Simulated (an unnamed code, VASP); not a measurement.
Two plane-wave programs on GeSe

```
Ge Se
1.0
    11.18242    0.00000    0.00000
     0.00000    3.87715    0.00000
     0.00000    0.00000    4.53686
Ge Se
4 4
Cartesian
  4.1781 2.9079 2.8211
  1.4131 0.9693 0.5527
  9.7693 2.9079 3.9842
  7.0043 0.9693 1.7157
  1.6484 2.9079 2.2749
  3.9428 0.9693 4.5434
  7.2396 2.9079 -0.0065
  9.5340 0.9693 2.2619
```

Alike in both runs: functional PBE; k mesh 4 × 8 × 6; occupations gaussian, width 0.02 eV; no spin polarisation.

The unnamed code relaxed the structure, and its values are those at the end. VASP's run is a single point on that final structure, the one shown.

```csv
,VASP,unnamed code
version,VASP 6.6.1,unnamed code
potentials or method,"VASP PAW PBE potentials, release 64 (Ge_d, Se)","scalar-relativistic, plane waves, PAW"
plane-wave cutoff (eV),500,420
valence electrons in the cell,80,120
```

The unnamed code gave:

```
gap on the k mesh at the Fermi level (eV) : 0.88
least direct gap on the mesh (eV)         : 0.98
pressure (GPa)                            : 0.0
rms of the force components (eV/Å)        : 0.002
```

Q: Which values does VASP return?

A: gap on the k mesh at the Fermi level (eV): 0.88; least direct gap on the mesh (eV): 0.97; pressure (GPa): 0.0; rms of the force components (eV/Å): 0.009.

VASP's potentials hold 80 valence electrons a cell and the unnamed code's 120, so a difference there can come from the potentials and not from the codes.

Cost of the runs:

|  | unnamed code | VASP |
| --- | --- | --- |
| wall time | 9.1 min | not given |
| run on | 1 thread | 1 core |
| processor | Arm Neoverse V1 | virtual AMD Turin |
| launch command | `dft run input.yaml --threads 1 --pin off --max-ram 2560MiB --backend cpu --events-out ev --progress --plain --runs-dir out` | `mpirun -np 1 vasp_std > vasp.out` |

Each time is that of a single run on a host shared with other jobs, which can slow it. The unnamed code's time covers its whole relaxation, of 7 steps. The unnamed code was a development build. These times show the scale of the cost.
